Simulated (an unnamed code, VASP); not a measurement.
RhN: VASP beside the unnamed code

```
Rh N
1.0
     0.00200    2.29269    2.32004
     2.31685    0.01521    2.30683
     2.31632    2.27895    0.01575
Rh N
1 1
Cartesian
  -0.0394 0.0939 -0.0933
  1.1982 1.0529 1.2539
```

Change from the starting cell: all atoms moved at random (sigma 0.15 Å), cell strained at random (1 %).

Alike in both runs: task single point; functional PBE; k mesh 12 × 12 × 12; occupations gaussian, width 0.05 eV; no spin polarisation.

|  | VASP | unnamed code |
| --- | --- | --- |
| version | VASP 6.6.1 | unnamed code |
| potentials or method | VASP PAW PBE potentials, release 64 (Rh_pv, N), cutoff 520 eV | scalar-relativistic, plane waves, PAW |
| valence electrons in the cell | 20 | 22 |

|  | VASP | unnamed code | unnamed code less VASP |
| --- | --- | --- | --- |
| gap on the k mesh at the Fermi level (eV) | none | none | - |
| pressure (GPa) | 13.8 | 13.8 | -0.05 |
| traceless stress, the component that is largest in VASP (GPa) | 15.37 | 15.07 | -0.305 |
| rms of the force components (eV/Å) | 2.658 | 2.613 | -0.0445 |

Atom by atom the forces differ by 0.045 eV/Å (rms over components). A gap of «none» marks a metal or a gap that the smearing closes. With one functional, cell and mesh, what is left measures potentials, basis and numerics. VASP's potentials hold 20 valence electrons a cell and the unnamed code's 22, so a difference there can come from the potentials and not from the codes.

How long it took:

- unnamed code: 13 s of wall time on 2 threads of an Arm Neoverse V1, started by `dft run input.yaml --threads 2 --pin off --max-ram 2662MiB --backend cpu --events-out ev --progress --plain --runs-dir out`.

Each time is that of a single run on a host shared with other jobs, which can slow it. A run may also have computed things that aren't shown. The unnamed code was a development build.
